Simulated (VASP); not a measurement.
Set up this calculation in VASP 6.6.1, as the native input.

- Task: single point
- Functional: PBE
- Dispersion: D3(BJ)
- Potentials or basis: VASP PAW PBE potentials, release 64 (Sr_sv, Br, I)
- Cutoff: 520 eV
- k mesh: 6 × 6 × 1
- Occupations: gaussian, width 0.02 eV
- Spin: no spin polarisation
- Dipole correction: yes
- Further INCAR settings: ALGO = Normal; EDIFF = 1e-06; NBANDS = 19

The structure of SrIBr lies in POSCAR:

```
SrIBr
1.0
    4.4241618796      0.0000000000      0.0000000000
   -2.2120809398      3.8314365782      0.0000000000
    0.0000000000      0.0000000000     32.0000000000
Sr Br I
1 1 1
Direct
    0.0000000000      0.0000000000      0.5034754045
    0.3333333333      0.6666666667      0.5579508888
    0.3333333333      0.6666666667      0.4385737067
```

The input as run:

INCAR

```
SYSTEM = SrIBr
ALGO = Normal ; DIPOL = 0.5 0.5 0.500
EDIFF = 1E-6 ; ENCUT = 520
GGA = PE ; IDIPOL = 3
ISIF = 2 ; ISMEAR = 0
IVDW = 12 ; LASPH = .True.
LCHARG = .False. ; LDIPOL = .True.
LREAL = .False. ; LWAVE = .False.
NBANDS = 19 ; NELM = 100
PREC = Accurate ; SIGMA = 0.02
```

KPOINTS

```
k-points
0
Gamma
  6 6 1
  0 0 0
```

Potentials or basis: VASP PAW PBE potentials, release 64 (Sr_sv, Br, I).

Run with:

```console
$ cat potpaw_PBE.64/Sr_sv/POTCAR potpaw_PBE.64/Br/POTCAR potpaw_PBE.64/I/POTCAR > POTCAR
$ mpirun -np 1 vasp_std > vasp.out
```

It gave:

| Property | Result |
| --- | --- |
| Largest force | 0.013 eV/Å |
| Band gap on the k mesh | 3.62 eV (least direct gap 3.89 eV) |
| Dispersion energy per atom | -0.177 eV |

Caveat: spin-orbit coupling is left out, which moves the levels of the heavy elements.

Run time: 110 s on 1 thread of AMD EPYC 9R45 96-Core Processor (Zen 5), on a shared host, peak memory 0.65 GiB.
